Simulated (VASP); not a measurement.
Here is a VASP 6.6.1 calculation.

The input INCAR:

```
SYSTEM = V
PREC = Accurate ; ENCUT = 600
EDIFF = 1E-6 ; ISMEAR = -1
SIGMA = 0.05 ; LREAL = .False.
LASPH = .True. ; NELM = 80
ALGO = Normal ; ISIF = 3
LWAVE = .False. ; LCHARG = .False.
GGA = PE ; IBRION = 2
NSW = 32 ; EDIFFG = -0.005
PSTRESS = 2200.0
```

The input KPOINTS:

```
regular mesh
0
Gamma
  20 20 18
  0 0 0
```

File POSCAR:

```
V
1.0
    2.1748837378      0.0000000000      0.0000000000
   -1.0874418689      1.8835045672      0.0000000000
    0.0000000000      0.0000000000      2.0422313066
V
1
Direct
    0.0000000000      0.0000000000      0.0000000000
```

Potentials or basis: VASP PAW PBE potentials, release 64 (V_sv).

Run with:

```bash
$ cat potpaw_PBE.64/V_sv/POTCAR > POTCAR
$ mpirun -np 1 vasp_std > vasp.out
```

Problem. What does it give for the relaxed cell?

Solution. a = 2.179 Å, b = 2.179 Å, c = 2.052 Å, α = 90.00°, β = 90.00°, γ = 120.00°.

Problem. Estimate the band gap on the k mesh.

Solution. Zero (an odd number of electrons rules out a gap without spin polarisation).

Problem. Predict the relaxed volume.

Solution. 8.44 Å³/atom.

Problem. Predict the space group after relaxing (to 0.1 Å).

Solution. P6/mmm (No. 191).

Stress tensor (GPa, compression positive):
```
220.05   0.00   0.00
  0.00 220.05   0.00
  0.00   0.00 219.96
```

Caveat: the cell is relaxed towards a set pressure, so the run minimises the enthalpy, not the energy; atoms lie so close that the PAW spheres overlap strongly, which falsifies energies and pressures.

Timing: the PBE cell relaxation behind this took 56 s on one MPI rank of AMD EPYC 9R45 (Zen 5). The host was shared, so the time is rough.
